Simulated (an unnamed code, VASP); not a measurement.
## Two plane-wave programs on Sr

Contents of INCAR:

```
  PREC = Accurate
  ENCUT = 500
  EDIFF = 1E-7
  ISMEAR = 0
  SIGMA = 0.1
  LREAL = False
  LASPH = True
  NELM = 120
  ALGO = Normal
  ISIF = 3
  LWAVE = False
  LCHARG = False
  GGA = PS
  IBRION = 2
  NSW = 80
  EDIFFG = -0.05
  GGA_COMPAT = False
  NELMIN = 4
```

Contents of KPOINTS:

```
regular mesh
0
Gamma
  8 8 8
```

Contents of POSCAR:

```
Sr
1.0
    0.0000000000      2.3649955712      2.3649955712
    2.3649955712      0.0000000000      2.3649955712
    2.3649955712      2.3649955712      0.0000000000
Sr
1
Direct
    0.0000000000      0.0000000000      0.0000000000
```

Input for the unnamed code:

```yaml
crystal:
  lattice:
    - [0.0, 2.364995735, 2.364995735]
    - [2.364995735, 0.0, 2.364995735]
    - [2.364995735, 2.364995735, 0.0]
  atoms:
    - { symbol: Sr, position: [0.0, 0.0, 0.0] }
basis:
  ecutwfc: 420
kpoints:
  mp_grid: { grid: [8, 8, 8] }
hamiltonian:
  xc: pbesol
scf:
  occupations: { method: gaussian, width: 0.1 }
output:
  forces: true
  stress: true
  eigenvalues: true
relax:
  adjacent_minimum: "off"
  f_tol: 0.05
  max_steps: 60
  cell: { stress_tol: 0.5 }
```

Alike in both runs: task relaxation of cell and atoms; functional PBEsol; k mesh 8 × 8 × 8; occupations gaussian, width 0.1 eV; no spin polarisation.

|  | VASP | unnamed code |
| --- | --- | --- |
| version | VASP 6.6.1 | unnamed code |
| potentials or method | VASP PAW PBE potentials, release 64 (Sr_sv), cutoff 500 eV | scalar-relativistic, plane waves, PAW |
| valence electrons in the cell | 10 | 10 |

VASP gave:

- relaxed volume (Å³/atom): 51.35
- relaxed cell length with the largest relative difference (Å): 4.172

**Question.** What did the unnamed code give for the same quantities?

**Answer.** Relaxed volume (Å³/atom): 51.25; relaxed cell length with the largest relative difference (Å): 4.169.

VASP's potentials were made for PBE, not for PBEsol.

Noted on VASP's run: the volume moved by over 15 %.

Time and hardware:

- unnamed code: 7.1 s of wall time on 1 thread of an Arm Neoverse V1, started by `dft run input.yaml --threads 1 --pin off --max-ram 2560MiB --backend cpu --events-out ev --progress --plain --runs-dir out`.

Each run was timed once on a shared host, so it is rough. The unnamed code's time covers its whole relaxation, of 9 steps. The unnamed code was a development build. These times show the scale of the cost.
